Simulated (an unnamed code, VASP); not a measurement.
Al in VASP and in the unnamed code

The input INCAR:

```
SYSTEM = Al
ALGO = Fast ; EDIFF = 1E-7
EDIFFG = -0.04 ; ENCUT = 600
GGA = PE ; IBRION = 2
ISIF = 3 ; ISMEAR = 0
LASPH = .True. ; LCHARG = .False.
LREAL = .False. ; LWAVE = .False.
NELM = 100 ; NSW = 90
PREC = Accurate ; SIGMA = 0.1
```

File KPOINTS:

```
k-points
0
Gamma
  6 6 6
  0 0 0
```

File POSCAR:

```
Al
1.0
    2.5070190800      0.0000000000      0.0000000000
    0.0000000000      2.5070190800      0.0000000000
    0.0000000000      0.0000000000      2.6681242400
Al
1
Direct
    0.0000000000      0.0000000000      0.5000000000
```

Input for the unnamed code:

```yaml
crystal:
  lattice:
    - [2.50701908, 0.0, 0.0]
    - [0.0, 2.50701908, 0.0]
    - [0.0, 0.0, 2.66812424]
  atoms:
    - { symbol: Al, position: [0.0, 0.0, 0.5] }
basis:
  ecutwfc: 420
kpoints:
  mp_grid: { grid: [6, 6, 6] }
hamiltonian:
  xc: pbe
scf:
  occupations: { method: gaussian, width: 0.1 }
  lower_state_search: "off"
output:
  forces: true
  stress: true
  eigenvalues: true
relax:
  adjacent_minimum: "off"
  f_tol: 0.04
  max_steps: 70
  cell: { stress_tol: 0.4 }
```

Alike in both runs: task relaxation of cell and atoms; functional PBE; k mesh 6 × 6 × 6; occupations gaussian, width 0.1 eV; no spin polarisation.

|  | VASP | unnamed code |
| --- | --- | --- |
| version | VASP 6.6.1 | unnamed code |
| potentials or method | VASP PAW PBE potentials, release 64 (Al), cutoff 600 eV | scalar-relativistic, plane waves, PAW |
| valence electrons in the cell | 3 | 3 |

```tsv
	VASP	unnamed code	unnamed code less VASP
gap on the k mesh at the Fermi level, each at its own relaxed structure (eV)	none	none	-
relaxed volume (Å³/atom)	20.72	20.57	-0.147
relaxed cell length with the largest relative difference (Å)	2.864	2.852	-0.0114
```

A gap of «none» marks a metal or a gap that the smearing closes.

The k mesh is coarse, so the values compare programs but aren't converged. Noted on VASP's run: the volume moved by over 15 %.

How long it took:

- unnamed code: 3.5 s of wall time on 1 thread of an Arm Neoverse V1, started by `dft run input.yaml --threads 1 --pin off --max-ram 2560MiB --backend cpu --events-out ev --progress --plain --runs-dir out`.

Each time is that of a single run on a host shared with other jobs, which can slow it. The unnamed code's time covers its whole relaxation, of 8 steps. The unnamed code was a development build.
